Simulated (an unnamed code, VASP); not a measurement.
**Ga2O in VASP and in the unnamed code**

File INCAR:

```
  PREC = Accurate
  ENCUT = 600
  EDIFF = 1E-6
  ISMEAR = 0
  SIGMA = 0.1
  LREAL = F
  LASPH = T
  NELM = 100
  ALGO = Fast
  ISIF = 3
  LWAVE = F
  LCHARG = F
  GGA = PE
  IBRION = 2
  NSW = 100
  EDIFFG = -0.01
  KPAR = 4
```

KPOINTS

```
regular mesh
0
Gamma
  10 10 10
```

File POSCAR:

```
Ga2O
1.0
   -2.2730134611      4.0157773100      2.7395674060
    2.2730134611     -4.0157773100      2.7395674060
    2.2730134611      4.0157773100     -2.7395674060
Ga O
4 2
Direct
    0.1657670417      0.3343352385      0.5001022802
    0.6657670417      0.1656647615      0.8314318032
    0.8342329583      0.6656647615      0.4998977198
    0.3342329583      0.8343352385      0.1685681968
    0.7500000000      0.2500000000      0.5000000000
    0.2500000000      0.7500000000      0.5000000000
```

Input for the unnamed code:

```yaml
crystal:
  lattice:
    - [-2.2730134611, 4.01577731, 2.739567406]
    - [2.2730134611, -4.01577731, 2.739567406]
    - [2.2730134611, 4.01577731, -2.739567406]
  atoms:
    - { symbol: Ga, position: [0.1657670417, 0.3343352385, 0.5001022802] }
    - { symbol: Ga, position: [0.6657670417, 0.1656647615, 0.8314318032] }
    - { symbol: Ga, position: [0.8342329583, 0.6656647615, 0.4998977198] }
    - { symbol: Ga, position: [0.3342329583, 0.8343352385, 0.1685681968] }
    - { symbol: O, position: [0.75, 0.25, 0.5] }
    - { symbol: O, position: [0.25, 0.75, 0.5] }
basis:
  ecutwfc: 420
kpoints:
  mp_grid: { grid: [10, 10, 10] }
hamiltonian:
  xc: pbe
scf:
  occupations: { method: gaussian, width: 0.1 }
output:
  forces: true
  stress: true
  eigenvalues: true
relax:
  adjacent_minimum: "off"
  f_tol: 0.01
  max_steps: 80
  cell: { stress_tol: 0.05 }
```

Change from the starting cell: the structure that the rattled cell fell into.

Alike in both runs: task relaxation of cell and atoms; functional PBE; k mesh 10 × 10 × 10; occupations gaussian, width 0.1 eV; no spin polarisation.

|  | VASP | unnamed code |
| --- | --- | --- |
| version | VASP 6.6.1 | unnamed code |
| potentials or method | VASP PAW PBE potentials, release 64 (Ga_d, O) | scalar-relativistic, plane waves, PAW |
| plane-wave cutoff (eV) | 600 | 420 |
| valence electrons in the cell | 64 | 64 |

The unnamed code gave:

| Property | Result |
| --- | --- |
| gap on the k mesh at the Fermi level, each at its own relaxed structure (eV) | none |
| relaxed volume (Å³/atom) | 16.67 |
| relaxed length of the cell vector where the two differ most in proportion (Å) | 5.362 |

Problem. Estimate VASP's values.

Solution. gap on the k mesh at the Fermi level, each at its own relaxed structure (eV): none; relaxed volume (Å³/atom): 16.68; relaxed length of the cell vector where the two differ most in proportion (Å): 5.367.

A gap of «none» marks a metal or a gap that the smearing closes.

How long it took:

|  | VASP | unnamed code |
| --- | --- | --- |
| wall time | not given | 26 s |
| run on | 4 cores (one MPI rank each) | 4 threads |
| processor | virtual AMD Turin | AMD EPYC 9R45 (Zen 5) |
| launch command | `mpirun -np 4 vasp_std > vasp.out` | `dft run input.yaml --threads 4 --pin off --max-ram 10240MiB --backend cpu --events-out ev --progress --plain --runs-dir out` |

Each run was timed once on a host shared with other jobs, which can slow it. The unnamed code's time covers its whole relaxation, of 6 steps. The unnamed code was a development build.
